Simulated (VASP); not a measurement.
A run of VASP 6.6.1:

POSCAR

```
Ir
1.0
    0.0000000000      1.8764951499      1.8764951499
    1.8764951499      0.0000000000      1.8764951499
    1.8764951499      1.8764951499      0.0000000000
Ir
1
Direct
    0.0000000000      0.0000000000      0.0000000000
```

The input INCAR.step1:

```
PREC = Accurate
ENCUT = 420
EDIFF = 1E-5
ISMEAR = -1
SIGMA = 0.05
LREAL = F
LASPH = T
NELM = 120
ALGO = Normal
ISIF = 2
LWAVE = T
GGA = PE
NBANDS = 14
GGA_COMPAT = F
```

File INCAR.step2:

```
PREC = Accurate
ENCUT = 420
EDIFF = 1E-6
ISMEAR = -1
SIGMA = 0.05
LREAL = F
LASPH = T
NELM = 120
ALGO = Normal
ISIF = 2
LWAVE = F
LCHARG = T
GGA = PE
LHFCALC = T
AEXX = 0.25
PRECFOCK = Normal
LELF = T
LVHAR = T
ISTART = 1
NBANDS = 14
GGA_COMPAT = F
```

KPOINTS

```
regular mesh
0
Gamma
  8 8 8
```

Potentials or basis: VASP PAW PBE potentials, release 64 (Ir_sv_GW).

The run is started by

```bash
$ cat potpaw_PBE.64/Ir_sv_GW/POTCAR > POTCAR
$ cp INCAR.step1 INCAR
$ mpirun -np 1 vasp_std > vasp.out
$ cp INCAR.step2 INCAR
$ mpirun -np 1 vasp_std > vasp.out
```

Hardware: 1 thread of Intel(R) Xeon(R) Platinum 8259CL CPU @ 2.50GHz (Skylake/Cascade Lake) (shared host).

Problem. Estimate the wall time of this run.

Solution. It took 38 min on 1 thread of Intel(R) Xeon(R) Platinum 8259CL CPU @ 2.50GHz (Skylake/Cascade Lake), on a shared host, peak memory 0.13 GiB. Counts: k points 29.
